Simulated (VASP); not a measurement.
# CsBH2 (P-6m2) in VASP: a series of runs

Runs on CsBH2. Level: PBE. Tasks: relaxation of cell and atoms, single point.

All numbers are computed with VASP 6.6.1; they aren't measurements. Logs are shortened: lines on timing, memory, paths and dates and some standing lists are left out, and cuts for length are marked.

## 1. The cell of the first run

It takes space group P-6m2 (No. 187, hexagonal). Conventional cell: a = 2.364 Å, b = 2.364 Å, c = 8.913 Å, α = 90.00°, β = 90.00°, γ = 120.00°. Within 3.1 Å of Cs (site symmetry -6m2) lie 6 Cs at 2.36 Å. B (site symmetry -6m2) has 6 H at 1.78 Å and 6 B at 2.36 Å within 2.4 Å. H (site symmetry 3m) has 3 B at 1.78 Å and 7 H at 2.28 to 2.36 Å within 2.4 Å.

## 2. Relaxation of cell and atoms, PBE

File INCAR:

```
PREC = Accurate ; ENCUT = 500
EDIFF = 1E-7 ; ISMEAR = 0
SIGMA = 0.1 ; LREAL = False
LASPH = True ; NELM = 120
ALGO = Normal ; ISIF = 3
LWAVE = False ; LCHARG = False
GGA = PE ; IBRION = 2
NSW = 90 ; EDIFFG = -0.04
GGA_COMPAT = False ; NELMIN = 4
```

File KPOINTS:

```
Automatic mesh
0
Gamma
  9 9 2
```

File POSCAR:

```
CsBH2
1.0
    2.3636217700      0.0000000000      0.0000000000
   -1.1818108800      2.0469565000      0.0000000000
    0.0000000000      0.0000000000      8.9130133200
Cs B H
1 1 2
Direct
    0.0000000000      0.0000000000      0.5000000000
    0.6666666700      0.3333333300      0.0000000000
    0.0000000000      0.0000000000      0.8722715000
    0.0000000000      0.0000000000      0.1277285000
```

Potentials or basis: VASP PAW PBE potentials, release 64 (Cs_sv, B, H).

Run with:

```bash
cat potpaw_PBE.64/Cs_sv/POTCAR potpaw_PBE.64/B/POTCAR potpaw_PBE.64/H/POTCAR > POTCAR
mpirun -np 1 vasp_std > vasp.out
```

OUTCAR:

```text
PREC = Accurate
   ENCUT = 500
   EDIFF = 1E-7
   ISMEAR = 0
   LREAL = False
   LASPH = True
   NELM = 120
   ISIF = 3
   GGA = PE
   IBRION = 2
   NSW = 90
   EDIFFG = -0.04
   NELMIN = 4

 ion  position               nearest neighbor table
   1  0.000  0.000  0.500-
   2  0.667  0.333  0.000-
   3  0.000  0.000  0.872-
   4  0.000  0.000  0.128-

  LATTYP: Found a hexagonal cell.
 ALAT       =     2.3636217700
 C/A-ratio  =     3.7709135333

  Lattice vectors:

 A1 = (   2.3636217700,   0.0000000000,   0.0000000000)
 A2 = (  -1.1818108800,   2.0469565000,   0.0000000000)
 A3 = (   0.0000000000,   0.0000000000,   8.9130133200)

Analysis of symmetry for initial positions (statically):
=====================================================================
 Subroutine PRICEL returns:
 Original cell was already a primitive cell.

 Routine SETGRP: Setting up the symmetry group for a
 hexagonal supercell.

 Subroutine GETGRP returns: Found 12 space group operations
 (whereof 12 operations were pure point group operations)
 out of a pool of 24 trial point group operations.

The static configuration has the point symmetry D_3h.

Analysis of symmetry for dynamics (positions and initial velocities):
=====================================================================
 Subroutine PRICEL returns:
 Original cell was already a primitive cell.

 Routine SETGRP: Setting up the symmetry group for a
 hexagonal supercell.

 Subroutine GETGRP returns: Found 12 space group operations
 (whereof 12 operations were pure point group operations)
 out of a pool of 24 trial point group operations.

The dynamic configuration has the point symmetry D_3h.

 Subroutine INISYM returns: Found 12 space group operations
 (whereof 12 operations are pure point group operations),
 and found     1 'primitive' translations

----------------------------------------------------------------------------------------

                                     Primitive cell

  volume of cell :      43.1232

  direct lattice vectors                    reciprocal lattice vectors
     2.363621770  0.000000000  0.000000000     0.423079535  0.244265082  0.000000000
    -1.181810880  2.046956500  0.000000000     0.000000000  0.488530167  0.000000000
     0.000000000  0.000000000  8.913013320     0.000000000  0.000000000  0.112195502

  length of vectors
     2.363621770  2.363621769  8.913013320     0.488530167  0.488530167  0.112195502

  position of ions in fractional coordinates (direct lattice)
     0.000000000  0.000000000  0.500000000
     0.666666670  0.333333330  0.000000000
     0.000000000  0.000000000  0.872271500
     0.000000000  0.000000000  0.127728500

  ion indices of the primitive-cell ions
   primitive index   ion index
                 1           1
                 2           2
                 3           3
                 4           4

----------------------------------------------------------------------------------------

 KPOINTS: Automatic mesh

Automatic generation of k-mesh.
 Grid dimensions read from file:
 generate k-points for:    9    9    2

 Generating k-lattice:

  Cartesian coordinates                     Fractional coordinates (reciprocal lattice)
     0.047008837  0.027140565  0.000000000     0.111111111 -0.000000000  0.000000000
     0.000000000  0.054281130  0.000000000     0.000000000  0.111111111  0.000000000
     0.000000000  0.000000000  0.056097751     0.000000000  0.000000000  0.500000000

  Length of vectors
     0.054281130  0.054281130  0.056097751

  Shift w.r.t. Gamma in fractional coordinates (k-lattice)
     0.000000000  0.000000000  0.000000000

 Subroutine IBZKPT returns following result:
 ===========================================

 Found     24 irreducible k-points:

 Following reciprocal coordinates:
            Coordinates               Weight
  0.000000  0.000000  0.000000      1.000000
  0.111111  0.000000  0.000000      6.000000
  0.222222  0.000000  0.000000      6.000000
  0.333333  0.000000  0.000000      6.000000
  0.444444  0.000000  0.000000      6.000000
  0.111111  0.111111  0.000000      6.000000
[... 16 lines left out ...]
  0.333333  0.222222  0.500000     12.000000
  0.333333  0.333333  0.500000      2.000000
   k-points           NKPTS =     24   k-points in BZ     NKDIM =     24   number of bands    NBANDS=     11
   number of dos      NEDOS =    301   number of ions     NIONS =      4
   total plane-waves  NPLWV =  22680
   dimension x,y,z NGX =    18 NGY =   18 NGZ =   70
   dimension x,y,z NGXF=    36 NGYF=   36 NGZF=  140
   ions per type =               1   1   2
   NGX,Y,Z   is equivalent  to a cutoff of  12.66, 12.66, 13.06 a.u.
   NGXF,Y,Z  is equivalent  to a cutoff of  25.32, 25.32, 26.11 a.u.
 SYSTEM =  unknown system
   PREC   = accura    normal or accurate (medium, high low for compatibility)
   ISTART =      0    job   : 0-new  1-cont  2-samecut
   ICHARG =      2    charge: 1-file 2-atom 10-const
   ISPIN  =      1    spin polarized calculation?
   LNONCOLLINEAR =      F non collinear calculations
   LSORBIT =      F    spin-orbit coupling
   LASPH  =      T    aspherical Exc in radial PAW
   ENCUT  =  500.0 eV  36.75 Ry    6.06 a.u.   4.31  4.31 16.25*2*pi/ulx,y,z
   NELM   =    120;   NELMIN=  4; NELMDL= -5     # of ELM steps
   EDIFF  = 0.1E-06   stopping-criterion for ELM
   LREAL  =      F    real-space projection
   EDIFFG = -.4E-01   stopping-criterion for IOM
   NSW    =     90    number of steps for IOM
   IBRION =      2    ionic relax: 0-MD 1-quasi-New 2-CG
   NFREE  =      1    steps in history (QN), initial steepest desc. (CG)
   ISIF   =      3    stress and relaxation
   ISYM   =      2    0-nonsym 1-usesym 2-fastsym
   POTIM  = 0.5000    time-step for ionic-motion
   TEBEG  =    0.0;   TEEND  =   0.0 temperature during run
   PSTRESS=    0.0 pullay stress
   NELECT =      14.0000    total number of electrons
   NUPDOWN=      -1.0000    fix difference up-down
   EMIN   =  10.00;   EMAX   =-10.00  energy-range for DOS
   EFERMI =   0.00;   METHOD = LEGACY
   ISMEAR =     0;   SIGMA  =   0.10  broadening in eV -4-tet -1-fermi 0-gaus
   EFERMI_NEDOS =   21; number of points for ismear=-14 and -15
   IALGO  =     38    algorithm
   IMIX   =      4    mixing-type and parameters
     AMIX     =   0.40;   BMIX     =  1.00
     AMIX_MAG =   1.60;   BMIX_MAG =  1.00
  volume/ion in A,a.u.               =      10.78        72.75
  Fermi-wavevector in a.u.,A,eV,Ry     =   1.125159  2.126242 17.224733  1.265982
  Thomas-Fermi vector in A             =   2.261834
   LORBIT       =      0    0 simple, 1 ext, 2 COOP (PROOUT), +10 PAW based schemes
   GGA     = PE    functional components
   LHFCALC =     F    Hartree Fock is set to
   AEXX    =    0.0000 exact exchange contribution
   IVDW    =     0    specifies the selected vdW correction
   LEPSILON=     F    determine dielectric tensor
   LRPA    =     F    only Hartree local field effects (RPA)
 conjugate gradient relaxation of ions
 non-spin polarized calculation
 Gauss-broadening in eV      SIGMA  =   0.10
  energy-cutoff  :      500.00
  volume of cell :       43.12
 maximum number of plane-waves:      1131
 NGX is ok and might be reduce to    18

--------------------------------------- Ionic step        1  -------------------------------------------

 number of electron      14.0000004 magnetization

 Free energy of the ion-electron system (eV)
  ---------------------------------------------------
  ext. energy  EPLUGINS =         0.00000000
  ---------------------------------------------------
  free energy    TOTEN  =         4.12729293 eV

  energy without entropy =        4.14078524  energy(sigma->0) =        4.13403908

------------------------ aborting loop because EDIFF is reached ----------------------------------------

  FORCE on cell =-STRESS in cart. coord.  units (eV):
  Direction    XX          YY          ZZ          XY          YZ          ZX
  --------------------------------------------------------------------------------------
  -------------------------------------------------------------------------------------
  Total       46.6297564     46.6297565     -3.7679064      0.0000001      0.0000000      0.0000000
  in kB     1732.4574561   1732.4574599   -139.9908126      0.0000042      0.0000000      0.0000000
  external PRESSURE =    1108.3080345 kB  Pullay stress =       0.0000000 kB
[... 95 lines left out ...]
  FREE ENERGIE OF THE ION-ELECTRON SYSTEM (eV)
  ---------------------------------------------------
  free  energy   TOTEN  =        -6.8039351430 eV

  energy  without entropy=       -6.7899294489  energy(sigma->0) =       -6.79693230

 E-fermi :   6.9649     XC(G=0): -11.5842

 val. band max:        6.8899644769   @ k =   0.2222   0.1111   0.0000
 cond. band min:       7.0309827101   @ k =   0.2222   0.1111   0.0000
 fundamental gap:      0.1410182332
 Fermi energy:         6.9648965069

 k-point     1 :       0.0000    0.0000    0.0000
  band No.  band energies     occupation
      1     -19.4618      2.00000
      2      -7.0311      2.00000
      3      -4.8790      2.00000
      4      -1.9602      2.00000
      5      -1.9602      2.00000
      6       1.7760      2.00000
      7       7.4538      0.00000
      8       7.4538      0.00000
      9       9.2504      0.00000
     10      13.2219      0.00000
     11      14.2238      0.00000
[... 309 lines left out ...]
 k-point    24 :       0.3333    0.3333    0.5000
  band No.  band energies     occupation
      1     -17.2467      2.00000
      2     -12.7311      2.00000
      3      -4.8803      2.00000
      4      -4.3279      2.00000
      5      -0.0007      2.00000
      6       2.4649      2.00000
      7       8.7681      0.00000
      8       8.9848      0.00000
      9      10.1256      0.00000
     10      16.5889      0.00000
     11      16.6921      0.00000

 E-fermi :   3.2786     XC(G=0):  -9.4766

 val. band max:        3.2710445401   @ k =   0.3333   0.3333   0.0000
 cond. band min:       3.2990860981   @ k =   0.1111   0.0000   0.5000
 fundamental gap:      0.0280415580
 Fermi energy:         3.2786295401

 k-point     1 :       0.0000    0.0000    0.0000
  band No.  band energies     occupation
      1     -20.6350      2.00000
      2      -7.4074      2.00000
      3      -7.4051      2.00000
      4      -4.5636      2.00000
      5      -4.5636      2.00000
      6       2.8830      2.00000
      7       3.7527      0.00000
      8       5.9324      0.00000
      9       6.5502      0.00000
     10       6.5502      0.00000
     11       8.2368      0.00000
[... 309 lines left out ...]
 k-point    24 :       0.3333    0.3333    0.5000
  band No.  band energies     occupation
      1     -19.3792      2.00000
      2      -8.1732      2.00000
      3      -8.1699      2.00000
      4      -6.7792      2.00000
      5      -4.0218      2.00000
      6      -1.1361      2.00000
      7       1.9487      2.00000
      8       4.6914      0.00000
      9       5.5133      0.00000
     10       7.1610      0.00000
     11       7.4081      0.00000

[... ionic steps 4 to 26 ...]

--------------------------------------- Ionic step       27  -------------------------------------------

 number of electron      13.9999995 magnetization

------------------------ aborting loop because EDIFF is reached ----------------------------------------

  FORCE on cell =-STRESS in cart. coord.  units (eV):
  Direction    XX          YY          ZZ          XY          YZ          ZX
  --------------------------------------------------------------------------------------
  -------------------------------------------------------------------------------------
  Total       -0.0624280     -0.0624280     -0.0739449     -0.0000000      0.0000000     -0.0000000
  in kB       -1.3402417     -1.3402417     -1.5874935     -0.0000000      0.0000000     -0.0000000
  external PRESSURE =      -1.4226590 kB  Pullay stress =       0.0000000 kB
[... 61 lines left out ...]
  energy  without entropy=       -8.7894118352  energy(sigma->0) =       -8.79650024

--------------------------------------- Ionic step       29  -------------------------------------------

 number of electron      13.9999996 magnetization

 Free energy of the ion-electron system (eV)
  ---------------------------------------------------
  ext. energy  EPLUGINS =         0.00000000
  ---------------------------------------------------
  free energy    TOTEN  =        -8.80410288 eV

  energy without entropy =       -8.78981135  energy(sigma->0) =       -8.79695711

 E-fermi :   2.0569     XC(G=0):  -8.3058

 val. band max:        2.0425926991   @ k =   0.2222   0.2222   0.5000
 cond. band min:       2.0823382403   @ k =   0.3333   0.3333   0.0000
 fundamental gap:      0.0397455412
 Fermi energy:         2.0568775728

 k-point     1 :       0.0000    0.0000    0.0000
  band No.  band energies     occupation
      1     -21.3854      2.00000
      2      -8.1985      2.00000
      3      -7.4841      2.00000
      4      -7.0290      2.00000
      5      -7.0290      2.00000
      6       0.3077      2.00000
      7       1.8545      1.99579
      8       3.1574      0.00000
      9       4.2776      0.00000
     10       4.2776      0.00000
     11       6.3356      0.00000
[... 351 lines left out ...]
  FREE ENERGIE OF THE ION-ELECTRON SYSTEM (eV)
  ---------------------------------------------------
  free  energy   TOTEN  =        -8.8041028796 eV

  energy  without entropy=       -8.7898113501  energy(sigma->0) =       -8.79695711

 reached required accuracy - stopping structural energy minimisation
```

It took 7.7 min on 1 thread of Intel Xeon (Emerald Rapids), shared host; peak memory 0.17 GiB.

What came out:

* Free energy: -8.8041 eV
* Relaxed volume: 18.63 Å³/atom
* Relaxed cell: a = 3.741 Å, b = 3.741 Å, c = 6.147 Å, α = 90.00°, β = 90.00°, γ = 120.00°
* Space group after relaxing (to 0.1 Å): P-6m2 (No. 187)
* Pressure after relaxing: -0.1 GPa
* Largest force after relaxing: 0.009 eV/Å
* Band gap on the k mesh: zero (bands 7 and 8 overlap by 0.24 eV)

Forces on the atoms (eV/Å):
```
Cs   0.000  0.000  0.000
B    0.000  0.000  0.000
H    0.000  0.000 -0.009
H    0.000  0.000  0.009
```

Stress tensor (GPa, compression positive):
```
-0.10  0.00  0.00
 0.00 -0.10  0.00
 0.00  0.00  0.01
```

Final structure:
```cif
data_structure
_symmetry_space_group_name_H-M 'P 1'
_symmetry_Int_Tables_number 1
_cell_length_a 3.7411
_cell_length_b 3.7411
_cell_length_c 6.1473
_cell_angle_alpha 90.000
_cell_angle_beta 90.000
_cell_angle_gamma 120.000
_cell_volume 74.51
loop_
_atom_site_label
_atom_site_type_symbol
_atom_site_fract_x
_atom_site_fract_y
_atom_site_fract_z
_atom_site_occupancy
Cs1 Cs 0.00000 0.00000 0.50000 1
B1 B 0.66667 0.33333 0.00000 1
H1 H 0.00000 0.00000 0.93392 1
H2 H 0.00000 0.00000 0.06608 1
```

Caveat: the volume moved by over 15 % at a fixed basis, so the end points are rough; spin-orbit coupling is left out, which moves the levels of the heavy elements.

(Continued in part 2 of 2.)

The gap in the log of VASP goes by the Fermi energy; the results here count the filled bands.